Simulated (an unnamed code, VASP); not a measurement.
Rh6N: VASP beside the unnamed code

```
Rh N
1.0
     5.36479    0.00000    0.00000
     0.00000    5.36479    0.00000
     0.00000    0.00000   22.48731
Rh N
12 2
Direct
  0.25000 0.25000 0.17788
  0.25000 0.75000 0.17788
  0.75000 0.25000 0.17788
  0.75000 0.75000 0.17788
  0.00000 0.00000 0.25987
  0.00000 0.50000 0.25987
  0.50000 0.00000 0.25987
  0.50000 0.50000 0.25987
  0.25000 0.25000 0.34185
  0.25000 0.75000 0.34185
  0.75000 0.25000 0.34185
  0.75000 0.75000 0.34185
  0.25000 0.41667 0.50639
  0.25000 0.41667 0.55530
```

Alike in both runs: task single point; functional PBE; dispersion D3(BJ); k mesh 5 × 5 × 1; occupations gaussian, width 0.1 eV; no spin polarisation.

|  | VASP | unnamed code |
| --- | --- | --- |
| version | VASP 6.6.1 | unnamed code |
| potentials or method | VASP PAW PBE potentials, release 64 (Rh_pv, N) | scalar-relativistic, plane waves, PAW |
| plane-wave cutoff (eV) | 520 | 420 |
| valence electrons in the cell | 190 | 214 |

VASP gave:

| Property | Result |
| --- | --- |
| gap on the k mesh at the Fermi level (eV) | none |
| rms of the force components (eV/Å) | 0.466 |

Question: Which values does the unnamed code return?

Answer: gap on the k mesh at the Fermi level (eV): none; rms of the force components (eV/Å): 0.076.

Atom by atom the forces differ by 0.390 eV/Å (rms over components). A gap of «none» marks a metal or a gap that the smearing closes. One of these differences is far larger than is usual between the two programs; its cause wasn't traced. VASP's potentials hold 190 valence electrons a cell and the unnamed code's 214, so a difference there can come from the potentials and not from the codes.

Noted on VASP's run: the standard files for N, O and F lose accuracy on very short bonds.

Run times:

|  | VASP | unnamed code |
| --- | --- | --- |
| wall time | not given | 31 s |
| run on | 1 core | 2 threads |
| processor | Intel Xeon 8259CL | Intel Xeon Platinum 8259CL (Skylake/Cascade Lake) |
| launch command | `mpirun -np 1 vasp_std > vasp.out` | `dft run input.yaml --threads 2 --pin off --max-ram 6144MiB --backend cpu --events-out ev --progress --plain --runs-dir out` |

Each run was timed once on a shared host, so it is rough. A time includes anything else that the run computed. The unnamed code was a development build.
